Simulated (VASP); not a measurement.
# In3GaP4 (I-42m) in VASP: further runs

The runs below take In3GaP4 through single point, with PBE, r2SCAN.

Program: VASP 6.6.1. These are calculated values, not measurements. Logs are shortened: lines on timing, memory, paths and dates and some standing lists are left out, and cuts for length are marked.

### 1 The cell of the first run

It takes space group I-42m (No. 121, tetragonal). Conventional cell: a = 5.845 Å, b = 5.845 Å, c = 11.672 Å, α = 90.00°, β = 90.00°, γ = 90.00°. Within 3.2 Å of Ga (site symmetry -42m) lie 4 P at 2.40 Å. P (site symmetry m) has 1 Ga at 2.40 Å and 3 In at 2.57 to 2.59 Å within 3.2 Å. Within 3.4 Å of In (site symmetry -4) lie 4 P at 2.57 Å. Within 3.4 Å of In (site symmetry -42m) lie 4 P at 2.59 Å.

### 2 Single point, PBE

INCAR

```
SYSTEM = In3GaP4
ALGO = Normal
EDIFF = 1E-7
ENCUT = 520
GGA = PE
ISIF = 2
ISMEAR = 0
LASPH = .True.
LCHARG = .False.
LREAL = .False.
LWAVE = .False.
NBANDS = 46
NELM = 60
PREC = Accurate
SIGMA = 0.01
```

KPOINTS

```
k-points
0
Gamma
  6 6 6
  0 0 0
```

POSCAR

```
In3GaP4
1.0
   -2.9225850793      2.9225850793      5.8360107835
    2.9225850793     -2.9225850793      5.8360107835
    2.9225850793      2.9225850793     -5.8360107835
Ga P In
1 4 3
Direct
    0.0000000000      0.0000000000      0.0000000000
    0.3563799063      0.3563799063      0.4733745763
    0.1169946699      0.6436200937      0.0000000000
    0.8830053301      0.8830053301      0.5266254237
    0.6436200937      0.1169946699      0.0000000000
    0.7500000000      0.2500000000      0.5000000000
    0.5000000000      0.5000000000      0.0000000000
    0.2500000000      0.7500000000      0.5000000000
```

Potentials or basis: VASP PAW PBE potentials, release 64 (Ga_d, P, In_d).

On the command line:

```console
$ cat potpaw_PBE.64/Ga_d/POTCAR potpaw_PBE.64/P/POTCAR potpaw_PBE.64/In_d/POTCAR > POTCAR
$ mpirun -np 1 vasp_std > vasp.out
```

OUTCAR:

```text
SYSTEM = In3GaP4
   EDIFF = 1E-7
   ENCUT = 520
   GGA = PE
   ISIF = 2
   ISMEAR = 0
   LASPH = .True.
   LREAL = .False.
   NELM = 60
   PREC = Accurate

 ion  position               nearest neighbor table
   1  0.000  0.000  0.000-   2 2.40   3 2.40   5 2.40   4 2.40
   2  0.356  0.356  0.473-   1 2.40   6 2.57   8 2.57   7 2.59
   3  0.117  0.644  0.000-   1 2.40   8 2.57   6 2.57   7 2.59
   4  0.883  0.883  0.527-   1 2.40   6 2.57   8 2.57   7 2.59
   5  0.644  0.117  0.000-   1 2.40   6 2.57   8 2.57   7 2.59
   6  0.750  0.250  0.500-   4 2.57   3 2.57   5 2.57   2 2.57
   7  0.500  0.500  0.000-   2 2.59   4 2.59   5 2.59   3 2.59
   8  0.250  0.750  0.500-   4 2.57   5 2.57   3 2.57   2 2.57

  LATTYP: Found a body centered tetragonal cell.
 ALAT       =     5.8451701586
 C/A-ratio  =     1.9968660022

  Lattice vectors:

 A1 = (  -2.9225850793,   2.9225850793,   5.8360107835)
 A2 = (   2.9225850793,  -2.9225850793,   5.8360107835)
 A3 = (   2.9225850793,   2.9225850793,  -5.8360107835)

Analysis of symmetry for initial positions (statically):
=====================================================================
 Subroutine PRICEL returns:
 Original cell was already a primitive cell.

 Routine SETGRP: Setting up the symmetry group for a
 body centered tetragonal supercell.

 Subroutine GETGRP returns: Found  8 space group operations
 (whereof  8 operations were pure point group operations)
 out of a pool of 16 trial point group operations.

The static configuration has the point symmetry D_2d.

Analysis of symmetry for dynamics (positions and initial velocities):
=====================================================================
 Subroutine PRICEL returns:
 Original cell was already a primitive cell.

 Routine SETGRP: Setting up the symmetry group for a
 body centered tetragonal supercell.

 Subroutine GETGRP returns: Found  8 space group operations
 (whereof  8 operations were pure point group operations)
 out of a pool of 16 trial point group operations.

The dynamic configuration has the point symmetry D_2d.

 Subroutine INISYM returns: Found  8 space group operations
 (whereof  8 operations are pure point group operations),
 and found     1 'primitive' translations

----------------------------------------------------------------------------------------

                                     Primitive cell
[... 102 lines left out ...]
   NELM   =     60;   NELMIN=  2; NELMDL= -5     # of ELM steps
   EDIFF  = 0.1E-06   stopping-criterion for ELM
   LREAL  =      F    real-space projection
   EDIFFG = 0.1E-05   stopping-criterion for IOM
   NSW    =      0    number of steps for IOM
   IBRION =     -1    ionic relax: 0-MD 1-quasi-New 2-CG
   NFREE  =      0    steps in history (QN), initial steepest desc. (CG)
   ISIF   =      2    stress and relaxation
   ISYM   =      2    0-nonsym 1-usesym 2-fastsym
   POTIM  = 0.5000    time-step for ionic-motion
   TEBEG  =    0.0;   TEEND  =   0.0 temperature during run
   PSTRESS=    0.0 pullay stress
   NELECT =      72.0000    total number of electrons
   NUPDOWN=      -1.0000    fix difference up-down
   EMIN   =  10.00;   EMAX   =-10.00  energy-range for DOS
   EFERMI =   0.00;   METHOD = LEGACY
   ISMEAR =     0;   SIGMA  =   0.01  broadening in eV -4-tet -1-fermi 0-gaus
   EFERMI_NEDOS =   21; number of points for ismear=-14 and -15
   IALGO  =     38    algorithm
   IMIX   =      4    mixing-type and parameters
     AMIX     =   0.40;   BMIX     =  1.00
     AMIX_MAG =   1.60;   BMIX_MAG =  1.00
  volume/ion in A,a.u.               =      24.92       168.20
  Fermi-wavevector in a.u.,A,eV,Ry     =   1.165777  2.202999 18.490811  1.359036
  Thomas-Fermi vector in A             =   2.302299
   LORBIT       =      0    0 simple, 1 ext, 2 COOP (PROOUT), +10 PAW based schemes
   GGA     = PE    functional components
   LHFCALC =     F    Hartree Fock is set to
   AEXX    =    0.0000 exact exchange contribution
   IVDW    =     0    specifies the selected vdW correction
   LEPSILON=     F    determine dielectric tensor
   LRPA    =     F    only Hartree local field effects (RPA)
 non-spin polarized calculation
 Gauss-broadening in eV      SIGMA  =   0.01
  energy-cutoff  :      520.00
  volume of cell :      199.39
 maximum number of plane-waves:      5413
 NGX is ok and might be reduce to    54
   NGX = 27   NGY = 27   NGZ = 27

 number of electron      72.0000017 magnetization

 Free energy of the ion-electron system (eV)
  ---------------------------------------------------
  ext. energy  EPLUGINS =         0.00000000
  ---------------------------------------------------
  free energy    TOTEN  =       -34.27062876 eV

  energy without entropy =      -34.27062876  energy(sigma->0) =      -34.27062876

 E-fermi :   4.7150     XC(G=0):  -9.2297

 val. band max:        4.6492874231   @ k =   0.0000   0.0000   0.0000
 cond. band min:       5.2901075612   @ k =   0.0000   0.0000   0.0000
 fundamental gap:      0.6408201380
 Fermi energy:         4.7150404602

 k-point     1 :       0.0000    0.0000    0.0000
  band No.  band energies     occupation
      1      -9.8465      2.00000
      2      -9.8428      2.00000
      3      -9.8428      2.00000
      4      -9.7528      2.00000
      5      -9.7512      2.00000
      6      -9.5653      2.00000
[... 1165 lines left out ...]
     45       9.2159      0.00000
     46       9.6451      0.00000

 [... further k-points ...]
[... 5 lines left out ...]
  --------------------------------------------------------------------------------------
  -------------------------------------------------------------------------------------
  Total       -0.0001538     -0.0001538     -0.0003859      0.0000000     -0.0000000      0.0000000
  in kB       -0.0012359     -0.0012359     -0.0031010      0.0000000     -0.0000000      0.0000000
  external PRESSURE =      -0.0018576 kB  Pullay stress =       0.0000000 kB

 VOLUME and BASIS-vectors are now :
 -----------------------------------------------------------------------------
  energy-cutoff  :      520.00
  volume of cell :      199.39
      direct lattice vectors                 reciprocal lattice vectors
    -2.922585079  2.922585079  5.836010783     0.000000000  0.171081418  0.085674962
     2.922585079 -2.922585079  5.836010783     0.171081418  0.000000000  0.085674962
     2.922585079  2.922585079 -5.836010783     0.171081418  0.171081418  0.000000000

 POSITION                                       TOTAL-FORCE (eV/Angst)
 -----------------------------------------------------------------------------------
      0.00000      0.00000      0.00000         0.000000     -0.000000      0.000000
      1.38348      1.38348      1.39705         0.001569      0.001569      0.001640
      1.53911     -1.53911      4.43896        -0.001569      0.001569     -0.001640
      1.53911      1.53911      7.23307        -0.001569     -0.001569      0.001640
     -1.53911      1.53911      4.43896         0.001569     -0.001569     -0.001640
     -0.00000      2.92259      2.91801         0.000000     -0.000000     -0.000000
      0.00000      0.00000      5.83601         0.000000     -0.000000      0.000000
      2.92259     -0.00000      2.91801         0.000000     -0.000000     -0.000000
 -----------------------------------------------------------------------------------
    total drift:                                0.000002      0.000002      0.000001

  FREE ENERGIE OF THE ION-ELECTRON SYSTEM (eV)
  ---------------------------------------------------
  free  energy   TOTEN  =       -34.2706287557 eV

  energy  without entropy=      -34.2706287557  energy(sigma->0) =      -34.27062876
```

Wall time 5.1 min (1 thread of AMD EPYC 9R45 (Zen 5), shared host); peak memory 0.52 GiB.

What came out:

- Free energy: -34.2706 eV
- Pressure: 0.0 GPa
- Band gap on the k mesh: 0.64 eV, direct

Forces on the atoms (eV/Å):
```
Ga   0.000  0.000  0.000
P    0.002  0.002  0.002
P   -0.002  0.002 -0.002
P   -0.002 -0.002  0.002
P    0.002 -0.002 -0.002
In   0.000  0.000  0.000
In   0.000  0.000  0.000
In   0.000  0.000  0.000
```

Levels at points of the mesh, in eV from the valence-band top:
| k point | band 32 | band 33 | band 34 | band 35 | band 36 | band 37 | band 38 | band 39 | band 40 | band 41 |
| --- | --- | --- | --- | --- | --- | --- | --- | --- | --- | --- |
| (0.00, 0.00, 0.00) | -2.21 | -2.21 | -0.03 | 0.00 | 0.00 | 0.64 | 1.80 | 2.13 | 3.99 | 3.99 |
| (0.50, 0.00, 0.00) | -1.88 | -1.83 | -1.78 | -1.08 | -0.97 | 2.91 | 3.21 | 3.26 | 3.53 | 3.57 |
| (0.50, 0.50, 0.00) | -1.08 | -0.96 | -0.90 | -0.85 | -0.76 | 1.29 | 1.52 | 2.65 | 3.19 | 4.49 |
| (0.50, 0.50, 0.50) | -2.15 | -1.48 | -1.48 | -1.24 | -1.24 | 1.84 | 1.84 | 2.08 | 2.21 | 2.39 |

Caveat: spin-orbit coupling is left out, which moves the levels of the heavy elements. Expect the measured gap to be larger: semilocal functionals such as PBE lack the derivative discontinuity.

### 3 Single point, PBE (volume changed by +3%)

INCAR

```
SYSTEM = In3GaP4
PREC = Accurate
ENCUT = 520
EDIFF = 1E-6
ISMEAR = 0
SIGMA = 0.01
LREAL = .FALSE.
LASPH = .TRUE.
NELM = 100
ALGO = Normal
ISIF = 2
LWAVE = .FALSE.
LCHARG = .TRUE.
GGA = PE
LELF = .TRUE.
LVHAR = .TRUE.
NBANDS = 46
```

KPOINTS

```
Automatic mesh
0
G
  6 6 6
  0 0 0
```

Edit POSCAR of step 2 so:

```diff
@@ -2,5 +2,5 @@
 1.0
-   -2.9225850793      2.9225850793      5.8360107835
-    2.9225850793     -2.9225850793      5.8360107835
-    2.9225850793      2.9225850793     -5.8360107835
+   -2.9515234472      2.9515234472      5.8937968266
+    2.9515234472     -2.9515234472      5.8937968266
+    2.9515234472      2.9515234472     -5.8937968266
 Ga P In
```

Potentials or basis: VASP PAW PBE potentials, release 64 (Ga_d, P, In_d).

On the command line:

```console
$ cat potpaw_PBE.64/Ga_d/POTCAR potpaw_PBE.64/P/POTCAR potpaw_PBE.64/In_d/POTCAR > POTCAR
$ mpirun -np 1 vasp_std > vasp.out
```

OUTCAR:

```text
SYSTEM = In3GaP4
   PREC = Accurate
   ENCUT = 520
   EDIFF = 1E-6
   ISMEAR = 0
   LREAL = .FALSE.
   LASPH = .TRUE.
   NELM = 100
   ISIF = 2
   GGA = PE

 ion  position               nearest neighbor table
   1  0.000  0.000  0.000-   2 2.43   3 2.43   5 2.43   4 2.43
   2  0.356  0.356  0.473-   1 2.43   6 2.59   8 2.59   7 2.61
   3  0.117  0.644  0.000-   1 2.43   8 2.59   6 2.59   7 2.61
   4  0.883  0.883  0.527-   1 2.43   6 2.59   8 2.59   7 2.61
   5  0.644  0.117  0.000-   1 2.43   6 2.59   8 2.59   7 2.61
   6  0.750  0.250  0.500-   4 2.59   3 2.59   5 2.59   2 2.59
   7  0.500  0.500  0.000-   2 2.61   4 2.61   5 2.61   3 2.61
   8  0.250  0.750  0.500-   4 2.59   5 2.59   3 2.59   2 2.59

  LATTYP: Found a body centered tetragonal cell.
 ALAT       =     5.9030468944
 C/A-ratio  =     1.9968660023

  Lattice vectors:

 A1 = (  -2.9515234472,   2.9515234472,   5.8937968266)
 A2 = (   2.9515234472,  -2.9515234472,   5.8937968266)
 A3 = (   2.9515234472,   2.9515234472,  -5.8937968266)

Analysis of symmetry for initial positions (statically):
=====================================================================
 Subroutine PRICEL returns:
 Original cell was already a primitive cell.

 Routine SETGRP: Setting up the symmetry group for a
 body centered tetragonal supercell.

 Subroutine GETGRP returns: Found  8 space group operations
 (whereof  8 operations were pure point group operations)
 out of a pool of 16 trial point group operations.

The static configuration has the point symmetry D_2d.

Analysis of symmetry for dynamics (positions and initial velocities):
=====================================================================
 Subroutine PRICEL returns:
 Original cell was already a primitive cell.

 Routine SETGRP: Setting up the symmetry group for a
 body centered tetragonal supercell.

 Subroutine GETGRP returns: Found  8 space group operations
 (whereof  8 operations were pure point group operations)
 out of a pool of 16 trial point group operations.

The dynamic configuration has the point symmetry D_2d.

 Subroutine INISYM returns: Found  8 space group operations
 (whereof  8 operations are pure point group operations),
 and found     1 'primitive' translations

----------------------------------------------------------------------------------------

                                     Primitive cell

  volume of cell :     205.3750

  direct lattice vectors                    reciprocal lattice vectors
    -2.951523447  2.951523447  5.893796827     0.000000000  0.169404041  0.084834957
     2.951523447 -2.951523447  5.893796827     0.169404041  0.000000000  0.084834957
     2.951523447  2.951523447 -5.893796827     0.169404041  0.169404041  0.000000000

  length of vectors
     7.222175735  7.222175735  7.222175735     0.189458964  0.189458964  0.239573493

  position of ions in fractional coordinates (direct lattice)
     0.000000000  0.000000000  0.000000000
     0.356379906  0.356379906  0.473374576
     0.116994670  0.643620094  0.000000000
     0.883005330  0.883005330  0.526625424
     0.643620094  0.116994670  0.000000000
     0.750000000  0.250000000  0.500000000
[... 46 lines left out ...]
  0.166667  0.166667 -0.000000      8.000000
  0.333333  0.166667  0.000000     16.000000
[... 16 lines left out ...]
 -0.333333 -0.333333  0.166667      8.000000
 -0.166667 -0.333333  0.166667      8.000000
 [... further k-points ...]
   k-points           NKPTS =     30   k-points in BZ     NKDIM =     30   number of bands    NBANDS=     46
   number of dos      NEDOS =    301   number of ions     NIONS =      8
   total plane-waves  NPLWV = 157464
   dimension x,y,z NGX =    54 NGY =   54 NGZ =   54
   dimension x,y,z NGXF=   108 NGYF=  108 NGZF=  108
   ions per type =               1   4   3
   NGX,Y,Z   is equivalent  to a cutoff of  12.43, 12.43, 12.43 a.u.
   NGXF,Y,Z  is equivalent  to a cutoff of  24.86, 24.86, 24.86 a.u.
 SYSTEM =  In3GaP4
   PREC   = accura    normal or accurate (medium, high low for compatibility)
   ISTART =      0    job   : 0-new  1-cont  2-samecut
   ICHARG =      2    charge: 1-file 2-atom 10-const
   ISPIN  =      1    spin polarized calculation?
   LNONCOLLINEAR =      F non collinear calculations
   LSORBIT =      F    spin-orbit coupling
   LASPH  =      T    aspherical Exc in radial PAW
   ENCUT  =  520.0 eV  38.22 Ry    6.18 a.u.  13.43 13.43 13.43*2*pi/ulx,y,z
   NELM   =    100;   NELMIN=  2; NELMDL= -5     # of ELM steps
   EDIFF  = 0.1E-05   stopping-criterion for ELM
   LREAL  =      F    real-space projection
   EDIFFG = 0.1E-04   stopping-criterion for IOM
   NSW    =      0    number of steps for IOM
   IBRION =     -1    ionic relax: 0-MD 1-quasi-New 2-CG
   NFREE  =      0    steps in history (QN), initial steepest desc. (CG)
   ISIF   =      2    stress and relaxation
   ISYM   =      2    0-nonsym 1-usesym 2-fastsym
   POTIM  = 0.5000    time-step for ionic-motion
   TEBEG  =    0.0;   TEEND  =   0.0 temperature during run
   PSTRESS=    0.0 pullay stress
   NELECT =      72.0000    total number of electrons
   NUPDOWN=      -1.0000    fix difference up-down
   EMIN   =  10.00;   EMAX   =-10.00  energy-range for DOS
   EFERMI =   0.00;   METHOD = LEGACY
   ISMEAR =     0;   SIGMA  =   0.01  broadening in eV -4-tet -1-fermi 0-gaus
   EFERMI_NEDOS =   21; number of points for ismear=-14 and -15
   IALGO  =     38    algorithm
   IMIX   =      4    mixing-type and parameters
     AMIX     =   0.40;   BMIX     =  1.00
     AMIX_MAG =   1.60;   BMIX_MAG =  1.00
  volume/ion in A,a.u.               =      25.67       173.24
  Fermi-wavevector in a.u.,A,eV,Ry     =   1.154347  2.181400 18.130001  1.332517
  Thomas-Fermi vector in A             =   2.290984
   LORBIT       =      0    0 simple, 1 ext, 2 COOP (PROOUT), +10 PAW based schemes
   GGA     = PE    functional components
   LHFCALC =     F    Hartree Fock is set to
   AEXX    =    0.0000 exact exchange contribution
   IVDW    =     0    specifies the selected vdW correction
   LEPSILON=     F    determine dielectric tensor
   LRPA    =     F    only Hartree local field effects (RPA)
 non-spin polarized calculation
 Gauss-broadening in eV      SIGMA  =   0.01
  energy-cutoff  :      520.00
  volume of cell :      205.38
 maximum number of plane-waves:      5562
 NGX is ok and might be reduce to    54
   NGX = 27   NGY = 27   NGZ = 27

 number of electron      72.0000001 magnetization

 Free energy of the ion-electron system (eV)
  ---------------------------------------------------
  ext. energy  EPLUGINS =         0.00000000
  ---------------------------------------------------
  free energy    TOTEN  =       -34.23867497 eV

  energy without entropy =      -34.23867497  energy(sigma->0) =      -34.23867497

 E-fermi :   4.4410     XC(G=0):  -9.1002

 val. band max:        4.3506922135   @ k =   0.0000   0.0000   0.0000
 cond. band min:       4.8162010579   @ k =   0.0000   0.0000   0.0000
 fundamental gap:      0.4655088444
 Fermi energy:         4.4409832331

 k-point     1 :       0.0000    0.0000    0.0000
  band No.  band energies     occupation
      1     -10.1057      2.00000
      2     -10.1034      2.00000
      3     -10.1034      2.00000
      4     -10.0229      2.00000
      5     -10.0216      2.00000
      6      -9.8104      2.00000
[... 1165 lines left out ...]
     45       8.8925      0.00000
     46       9.3038      0.00000

 [... further k-points ...]

------------------------ aborting loop because EDIFF is reached ----------------------------------------

  FORCE on cell =-STRESS in cart. coord.  units (eV):
  Direction    XX          YY          ZZ          XY          YZ          ZX
  --------------------------------------------------------------------------------------
  -------------------------------------------------------------------------------------
  Total       -2.2254704     -2.2254704     -2.2216153      0.0000000      0.0000000      0.0000000
  in kB      -17.3614013    -17.3614013    -17.3313267      0.0000000      0.0000000      0.0000000
  external PRESSURE =     -17.3513764 kB  Pullay stress =       0.0000000 kB

 VOLUME and BASIS-vectors are now :
 -----------------------------------------------------------------------------
  energy-cutoff  :      520.00
  volume of cell :      205.38
      direct lattice vectors                 reciprocal lattice vectors
    -2.951523447  2.951523447  5.893796827     0.000000000  0.169404041  0.084834957
     2.951523447 -2.951523447  5.893796827     0.169404041  0.000000000  0.084834957
     2.951523447  2.951523447 -5.893796827     0.169404041  0.169404041  0.000000000

 POSITION                                       TOTAL-FORCE (eV/Angst)
 -----------------------------------------------------------------------------------
      0.00000      0.00000      0.00000        -0.000000      0.000000      0.000000
      1.39718      1.39718      1.41089         0.008923      0.008923      0.013475
      1.55435     -1.55435      4.48291        -0.008923      0.008923     -0.013475
      1.55435      1.55435      7.30468        -0.008923     -0.008923      0.013475
     -1.55435      1.55435      4.48291         0.008923     -0.008923     -0.013475
     -0.00000      2.95152      2.94690        -0.000000      0.000000     -0.000000
      0.00000      0.00000      5.89380        -0.000000      0.000000      0.000000
      2.95152     -0.00000      2.94690        -0.000000      0.000000     -0.000000
 -----------------------------------------------------------------------------------
    total drift:                                0.000004      0.000004      0.000002

  FREE ENERGIE OF THE ION-ELECTRON SYSTEM (eV)
  ---------------------------------------------------
  free  energy   TOTEN  =       -34.2386749728 eV

  energy  without entropy=      -34.2386749728  energy(sigma->0) =      -34.23867497
```

Run time: 4.8 min. Hardware: 1 thread of AMD EPYC 9R45 (Zen 5), shared host; peak memory 0.52 GiB.

What came out:

```yaml
Free_energy: -34.2387 eV
Pressure: -1.7 GPa
Largest_force: 0.018 eV/Å
Band_gap_on_the_k_mesh: 0.47 eV, direct
```

Forces in eV/Å, atoms in the order of the input:
```
Ga   0.000  0.000  0.000
P    0.009  0.009  0.013
P   -0.009  0.009 -0.013
P   -0.009 -0.009  0.013
P    0.009 -0.009 -0.013
In   0.000  0.000  0.000
In   0.000  0.000  0.000
In   0.000  0.000  0.000
```

Caveat: spin-orbit coupling is left out, which moves the levels of the heavy elements.

[end of part 1 of 2]
